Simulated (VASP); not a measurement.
# Zn (Cmcm) in VASP: notebook

The runs below take Zn through single point, with PBE.

Program: VASP 6.6.1. These are calculated values, not measurements. Logs are shortened: lines on timing, memory, paths and dates and some standing lists are left out, and cuts for length are marked.

**1. The cell of the first run**

It takes space group Cmcm (No. 63, orthorhombic). The conventional cell has a = 2.665 Å, b = 4.339 Å, c = 4.947 Å, α = 90.00°, β = 90.00°, γ = 90.00°. Zn (site symmetry m2m) has 12 Zn at 2.55 to 2.90 Å within 3.4 Å.

**2. Single point, PBE (strain -0.0600 x Voigt [0, 1, 0, 0, 0, 0])**

INCAR reads:

```
SYSTEM = Zn
  PREC = Accurate
  ENCUT = 520
  EDIFF = 1E-7
  ISMEAR = 0
  SIGMA = 0.15
  LREAL = .FALSE.
  LASPH = .TRUE.
  NELM = 80
  ALGO = Fast
  ISIF = 2
  LWAVE = .FALSE.
  LCHARG = .FALSE.
  GGA = PE
  NBANDS = 19
```

KPOINTS reads:

```
regular mesh
0
G
  24 24 10
  0 0 0
```

POSCAR reads:

```
Zn
1.0
    2.6647980532      0.0000000000      0.0000000000
   -1.3323990266      2.1693158414      0.0000000000
    0.0000000000      0.0000000000      4.9467000000
Zn
2
Direct
    0.3333333333      0.6666666667      0.2500000000
    0.6666666667      0.3333333333      0.7500000000
```

Potentials or basis: VASP PAW PBE potentials, release 64 (Zn).

On the command line:

```
> cat potpaw_PBE.64/Zn/POTCAR > POTCAR
> mpirun -np 1 vasp_std > vasp.out
```

OUTCAR:

```text
SYSTEM = Zn
   PREC = Accurate
   ENCUT = 520
   EDIFF = 1E-7
   ISMEAR = 0
   LREAL = .FALSE.
   LASPH = .TRUE.
   NELM = 80
   ISIF = 2
   GGA = PE

 ion  position               nearest neighbor table
   1  0.333  0.667  0.250-   2 2.87   2 2.87   2 2.90   2 2.90   2 2.90   2 2.90
   2  0.667  0.333  0.750-   1 2.87   1 2.87   1 2.90   1 2.90   1 2.90   1 2.90

  Warning from LATTYP: Monoclinic adjustment (A1->A3, A2->A1, A3->A2)!
  LATTYP: Found a base centered orthorhombic cell.
 ALAT       =     2.6647980532
 B/A-ratio  =     1.6281277591
 C/A-ratio  =     1.8563132745

  Lattice vectors:

 A1 = (   1.3323990266,  -2.1693158414,   0.0000000000)
 A2 = (   1.3323990266,   2.1693158414,   0.0000000000)
 A3 = (   0.0000000000,   0.0000000000,   4.9467000000)

Analysis of symmetry for initial positions (statically):
=====================================================================
 Subroutine PRICEL returns:
 Original cell was already a primitive cell.

 Routine SETGRP: Setting up the symmetry group for a
 base centered orthorhombic supercell.

 Subroutine GETGRP returns: Found  8 space group operations
 (whereof  4 operations were pure point group operations)
 out of a pool of  8 trial point group operations.

The static configuration has the point symmetry C_2h.
 The point group associated with its full space group is D_2h.

Analysis of symmetry for dynamics (positions and initial velocities):
=====================================================================
 Subroutine PRICEL returns:
 Original cell was already a primitive cell.

 Routine SETGRP: Setting up the symmetry group for a
 base centered orthorhombic supercell.

 Subroutine GETGRP returns: Found  8 space group operations
 (whereof  4 operations were pure point group operations)
 out of a pool of  8 trial point group operations.

The dynamic configuration has the point symmetry C_2h.
 The point group associated with its full space group is D_2h.

 Subroutine INISYM returns: Found  8 space group operations
 (whereof  4 operations are pure point group operations),
 and found     1 'primitive' translations

----------------------------------------------------------------------------------------

                                     Primitive cell

  volume of cell :      28.5958

  direct lattice vectors                    reciprocal lattice vectors
     2.664798053  0.000000000  0.000000000     0.375262958  0.230487415  0.000000000
    -1.332399027  2.169315841  0.000000000     0.000000000  0.460974829  0.000000000
[... 85 lines left out ...]
   EDIFF  = 0.1E-06   stopping-criterion for ELM
   LREAL  =      F    real-space projection
   EDIFFG = 0.1E-05   stopping-criterion for IOM
   NSW    =      0    number of steps for IOM
   IBRION =     -1    ionic relax: 0-MD 1-quasi-New 2-CG
   NFREE  =      0    steps in history (QN), initial steepest desc. (CG)
   ISIF   =      2    stress and relaxation
   ISYM   =      2    0-nonsym 1-usesym 2-fastsym
   POTIM  = 0.5000    time-step for ionic-motion
   TEBEG  =    0.0;   TEEND  =   0.0 temperature during run
   PSTRESS=    0.0 pullay stress
   NELECT =      24.0000    total number of electrons
   NUPDOWN=      -1.0000    fix difference up-down
   EMIN   =  10.00;   EMAX   =-10.00  energy-range for DOS
   EFERMI =   0.00;   METHOD = LEGACY
   ISMEAR =     0;   SIGMA  =   0.15  broadening in eV -4-tet -1-fermi 0-gaus
   EFERMI_NEDOS =   21; number of points for ismear=-14 and -15
   IALGO  =     68    algorithm
   IMIX   =      4    mixing-type and parameters
     AMIX     =   0.40;   BMIX     =  1.00
     AMIX_MAG =   1.60;   BMIX_MAG =  1.00
  volume/ion in A,a.u.               =      14.30        96.49
  Fermi-wavevector in a.u.,A,eV,Ry     =   1.544227  2.918165 32.444939  2.384636
  Thomas-Fermi vector in A             =   2.649777
   LORBIT       =      0    0 simple, 1 ext, 2 COOP (PROOUT), +10 PAW based schemes
   GGA     = PE    functional components
   LHFCALC =     F    Hartree Fock is set to
   AEXX    =    0.0000 exact exchange contribution
   IVDW    =     0    specifies the selected vdW correction
   LEPSILON=     F    determine dielectric tensor
   LRPA    =     F    only Hartree local field effects (RPA)
 non-spin polarized calculation
 RMM-DIIS sequential band-by-band and
 Gauss-broadening in eV      SIGMA  =   0.15
  energy-cutoff  :      520.00
  volume of cell :       28.60
 maximum number of plane-waves:       787
   NGX =  9   NGY =  9   NGZ = 19

 number of electron      24.0000021 magnetization

 Free energy of the ion-electron system (eV)
  ---------------------------------------------------
  ext. energy  EPLUGINS =         0.00000000
  ---------------------------------------------------
  free energy    TOTEN  =        -2.15280205 eV

  energy without entropy =       -2.14821424  energy(sigma->0) =       -2.15050814

 E-fermi :   3.5028     XC(G=0): -11.8690

 val. band max:        3.4924218155   @ k =   0.1667  -0.0000   0.2000
 cond. band min:       3.5175719937   @ k =   0.3750   0.2500   0.4000
 fundamental gap:      0.0251501782
 Fermi energy:         3.5027989530

 k-point     1 :       0.0000    0.0000    0.0000
  band No.  band energies     occupation
      1      -7.3513      2.00000
      2      -5.4268      2.00000
      3      -4.6148      2.00000
      4      -4.4670      2.00000
      5      -4.4115      2.00000
      6      -4.1603      2.00000
[... 505 lines left out ...]
      6      -4.0450      2.00000
[... 11 lines left out ...]
     18      20.2893      0.00000
     19      20.3775      0.00000

 [... further k-points ...]

------------------------ aborting loop because EDIFF is reached ----------------------------------------

  FORCE on cell =-STRESS in cart. coord.  units (eV):
  Direction    XX          YY          ZZ          XY          YZ          ZX
  --------------------------------------------------------------------------------------
  -------------------------------------------------------------------------------------
  Total        0.5619197      2.2655644      0.7349292      0.0000000      0.0000000      0.0000000
  in kB       31.4834389    126.9358609     41.1768790      0.0000000      0.0000000      0.0000000
  external PRESSURE =      66.5320596 kB  Pullay stress =       0.0000000 kB

 VOLUME and BASIS-vectors are now :
 -----------------------------------------------------------------------------
  energy-cutoff  :      520.00
  volume of cell :       28.60
      direct lattice vectors                 reciprocal lattice vectors
     2.664798053  0.000000000  0.000000000     0.375262958  0.230487415  0.000000000
    -1.332399027  2.169315841  0.000000000     0.000000000  0.460974829  0.000000000
     0.000000000  0.000000000  4.946700000     0.000000000  0.000000000  0.202154972

 POSITION                                       TOTAL-FORCE (eV/Angst)
 -----------------------------------------------------------------------------------
     -0.00000      1.44621      1.23667        -0.000000     -0.011692      0.000000
      1.33240      0.72311      3.71002         0.000000      0.011692     -0.000000
 -----------------------------------------------------------------------------------
    total drift:                               -0.000000      0.000000     -0.000000

  FREE ENERGIE OF THE ION-ELECTRON SYSTEM (eV)
  ---------------------------------------------------
  free  energy   TOTEN  =        -2.1528020490 eV

  energy  without entropy=       -2.1482142365  energy(sigma->0) =       -2.15050814
```

OSZICAR:

```text
N       E                     dE             d eps       ncg     rms          rms(c)
DAV:   1     0.113425379356E+03    0.11343E+03   -0.12329E+04 37116   0.203E+03
DAV:   2     0.273916727589E+01   -0.11069E+03   -0.10697E+03 36036   0.298E+02
DAV:   3    -0.236933933733E+01   -0.51085E+01   -0.50880E+01 39760   0.702E+01
DAV:   4    -0.239870064475E+01   -0.29361E-01   -0.29354E-01 38796   0.547E+00
DAV:   5    -0.239873631529E+01   -0.35671E-04   -0.35670E-04 38799   0.173E-01    0.464E+00
RMM:   6    -0.216984533157E+01    0.22889E+00   -0.80958E-01 41560   0.108E+01    0.341E+00
RMM:   7    -0.215912668278E+01    0.10719E-01   -0.24775E-02 42663   0.221E+00    0.169E+00
RMM:   8    -0.215284800535E+01    0.62787E-02   -0.60820E-03 40918   0.695E-01    0.116E-01
RMM:   9    -0.215283937114E+01    0.86342E-05   -0.15267E-03 43914   0.552E-01    0.967E-02
RMM:  10    -0.215279986016E+01    0.39511E-04   -0.20555E-04 43268   0.152E-01    0.475E-03
RMM:  11    -0.215280200940E+01   -0.21492E-05   -0.16782E-05 43090   0.439E-02    0.502E-03
RMM:  12    -0.215280237485E+01   -0.36546E-06   -0.70952E-06 42719   0.324E-02    0.121E-02
RMM:  13    -0.215280203994E+01    0.33492E-06   -0.22592E-06 43291   0.191E-02    0.564E-04
RMM:  14    -0.215280204898E+01   -0.90449E-08   -0.29541E-08 24730   0.171E-03
   1 F= -.21528020E+01 E0= -.21505081E+01  d E =-.458781E-02
```

stdout:

```text
POSCAR found type information on POSCAR Zn
 POSCAR found :  1 types and       2 ions
 scaLAPACK will be used
[... 20 lines left out ...]
 num prob  num prob  num prob  num prob  num prob  num prob  num prob  num prob  num prob  num prob  num prob  num prob  num prob  num prob WARNING in EDDRMM: call to ZHEGV failed, returncode =   8  4     17
 num prob  num prob WARNING in EDDRMM: call to ZHEGV failed, returncode =   6  3     18
 num prob  num prob  num prob  num prob WARNING in EDDRMM: call to ZHEGV failed, returncode =   8  4     19
 num prob  num prob  num prob  num prob  num prob  num prob  num prob  num prob WARNING in EDDRMM: call to ZHEGV failed, returncode =   8  4     17
 num prob  num prob  num prob  num prob  num prob  num prob  num prob RMM:  14    -0.215280204898E+01   -0.90449E-08   -0.29541E-08 24730   0.171E-03
```

It took 5 min on 1 thread of Intel Xeon Platinum 8375C at 2.90GHz (Ice Lake), shared host; peak memory 0.48 GiB.

Results:

| Property | Result |
| --- | --- |
| Free energy | -2.1528 eV |
| Pressure | 6.7 GPa |
| Largest force | 0.012 eV/Å |
| Band gap on the k mesh | zero (bands 12 and 13 overlap by 5.21 eV) |

Forces in eV/Å, atoms in the order of the input:
```
Zn   0.000 -0.012  0.000
Zn   0.000  0.012  0.000
```

Stress tensor (GPa, compression positive):
```
 3.15  0.00  0.00
 0.00 12.69  0.00
 0.00  0.00  4.12
```

Caveat: the cell differs from its parent crystal (strain -0.0600 x Voigt [0, 1, 0, 0, 0, 0]); the stress differs along the axes, from 3 to 13 GPa.

**3. Single point, PBE (strain -0.0450 x Voigt [0, 1, 0, 0, 0, 0])**

INCAR reads:

```
ALGO     = Fast           # electronic algorithm
EDIFF    = 1E-6           # SCF threshold, eV
ENCUT    = 520            # plane-wave cutoff, eV
GGA      = PE             # functional
ISIF     = 2              # what is computed and relaxed
ISMEAR   = 0              # smearing method
LASPH    = T              # aspherical terms in the spheres
LCHARG   = F              # write CHGCAR
LREAL    = F              # projectors in reciprocal space
LWAVE    = F              # write WAVECAR
NBANDS   = 19             # bands
NELM     = 80             # most SCF steps
PREC     = Accurate       # precision mode
SIGMA    = 0.15           # smearing width, eV
```

KPOINTS reads:

```
k-points
0
Gamma
  24 24 10
```

POSCAR reads:

```
Zn
1.0
    2.6647980532      0.0000000000      0.0000000000
   -1.3323990266      2.2039325836      0.0000000000
    0.0000000000      0.0000000000      4.9467000000
Zn
2
Direct
    0.3333333333      0.6666666667      0.2500000000
    0.6666666667      0.3333333333      0.7500000000
```

Potentials or basis: VASP PAW PBE potentials, release 64 (Zn).

On the command line:

```
> cat potpaw_PBE.64/Zn/POTCAR > POTCAR
> mpirun -np 1 vasp_std > vasp.out
```

Wall time 4.3 min (1 thread of Intel Xeon Platinum 8375C at 2.90GHz (Ice Lake), shared host); peak memory 0.49 GiB.

Results (log left out):

* Free energy: -2.1836 eV
* Pressure: 5.2 GPa
* Band gap on the k mesh: zero (bands 12 and 13 overlap by 4.98 eV)

Stress tensor (GPa, compression positive):
```
2.25 0.00 0.00
0.00 9.49 0.00
0.00 0.00 3.88
```

Levels at points of the mesh, in eV from the Fermi level:
```
           k point  band 8  band 9  band 10  band 11  band 12  band 13  band 14  band 15  band 16  band 17
(0.00, 0.00, 0.00)   -7.34   -7.31    -7.14    -7.11    -3.92    -3.21    13.31    17.13    17.97    18.61
(0.50, 0.00, 0.00)   -7.14   -6.93    -6.91    -2.98    -2.20     2.49     3.47     4.10     5.69    11.39
(0.00, 0.50, 0.00)   -7.18   -6.88    -6.87    -2.58    -1.66     3.01     4.06     4.77     6.15     9.80
(0.00, 0.00, 0.50)   -7.65   -7.23    -7.23    -7.19    -7.19     4.35     4.35    19.25    19.25    19.55
(0.50, 0.00, 0.50)   -7.17   -6.91    -6.91    -2.04    -2.04     0.16     0.16    10.03    10.03    13.21
(0.00, 0.50, 0.50)   -7.16   -6.87    -6.87    -1.65    -1.65     0.83     0.83    10.55    10.55    11.61
```

Caveat: the cell differs from its parent crystal (strain -0.0450 x Voigt [0, 1, 0, 0, 0, 0]); the stress differs along the axes, from 2 to 9 GPa.

**4. Single point, PBE (strain -0.0300 x Voigt [0, 1, 0, 0, 0, 0])**

INCAR reads:

```
SYSTEM = Zn
PREC     = Accurate       ! precision mode
ENCUT    = 520            ! plane-wave cutoff, eV
EDIFF    = 1E-6           ! SCF threshold, eV
ISMEAR   = 0              ! smearing method
SIGMA    = 0.15           ! smearing width, eV
LREAL    = .FALSE.        ! projectors in reciprocal space
LASPH    = .TRUE.         ! aspherical terms in the spheres
NELM     = 80             ! most SCF steps
ALGO     = Fast           ! electronic algorithm
ISIF     = 2              ! what is computed and relaxed
LWAVE    = .FALSE.        ! write WAVECAR
LCHARG   = .FALSE.        ! write CHGCAR
GGA      = PE             ! functional
NBANDS   = 19             ! bands
```

KPOINTS reads:

```
regular mesh
0
G
  24 24 10
  0 0 0
```

POSCAR reads:

```
Zn
1.0
    2.6647980532      0.0000000000      0.0000000000
   -1.3323990266      2.2385493257      0.0000000000
    0.0000000000      0.0000000000      4.9467000000
Zn
2
Direct
    0.3333333333      0.6666666667      0.2500000000
    0.6666666667      0.3333333333      0.7500000000
```

On the command line:

```
> cat potpaw_PBE.64/Zn/POTCAR > POTCAR
> mpirun -np 1 vasp_std > vasp.out
```

It took 4.2 min on 1 thread of Intel Xeon Platinum 8375C at 2.90GHz (Ice Lake), shared host; peak memory 0.49 GiB.

The run converged. Its results:

* Free energy: -2.2040 eV
* Pressure: 3.3 GPa
* Band gap on the k mesh: zero (bands 12 and 13 overlap by 4.82 eV)

Forces on the atoms (eV/Å):
```
Zn   0.000  0.002  0.000
Zn   0.000 -0.002  0.000
```

Stress tensor (GPa, compression positive):
```
1.03 0.00 0.00
0.00 5.81 0.00
0.00 0.00 3.01
```

Levels at points of the mesh, in eV from the Fermi level:
```csv
k point,band 9,band 10,band 11,band 12,band 13,band 14,band 15,band 16
"(0.00, 0.00, 0.00)",-7.31,-7.12,-7.10,-3.82,-3.15,13.42,17.18,17.78
"(0.50, 0.00, 0.00)",-6.92,-6.90,-2.93,-2.19,2.54,3.49,4.09,5.70
"(0.00, 0.50, 0.00)",-6.89,-6.88,-2.67,-1.83,2.87,3.88,4.53,6.00
"(0.00, 0.00, 0.50)",-7.21,-7.21,-7.19,-7.19,4.43,4.43,19.06,19.06
"(0.50, 0.00, 0.50)",-6.91,-6.91,-1.98,-1.98,0.14,0.14,10.07,10.07
"(0.00, 0.50, 0.50)",-6.89,-6.89,-1.72,-1.72,0.58,0.58,10.40,10.40
```

Caveat: the cell differs from its parent crystal (strain -0.0300 x Voigt [0, 1, 0, 0, 0, 0]); the cell stands under pressure.

**5. Overview**

```tsv
cell	further INCAR settings	gap on the mesh (eV)	pressure (GPa)
a = 2.665, b = 2.546, c = 4.947 Å, angles 90.0, 90.0, 121.6°, 2 atoms	ALGO = Fast; EDIFF = 1e-07; NBANDS = 19	none	6.7
a = 2.665, b = 2.575, c = 4.947 Å, angles 90.0, 90.0, 121.2°, 2 atoms	ALGO = Fast; EDIFF = 1e-06; NBANDS = 19	none	5.2
a = 2.665, b = 2.605, c = 4.947 Å, angles 90.0, 90.0, 120.8°, 2 atoms	ALGO = Fast; EDIFF = 1e-06; NBANDS = 19	none	3.3
```

Alike in all rows: task single point; level PBE; potentials or basis VASP PAW PBE potentials, release 64 (Zn); no spin polarisation; k mesh 24 × 24 × 10; cutoff (eV) 520; smearing gaussian 0.15 eV.

Caveats: the stress differs along the axes, from 3 to 13 GPa (at least some runs); the stress differs along the axes, from 2 to 9 GPa (at least some runs); the cell stands under pressure (at least some runs).

Absolute energies hang on the potentials; compare differences alone.

The gap in the log of VASP goes by the Fermi energy; the results here count the filled bands.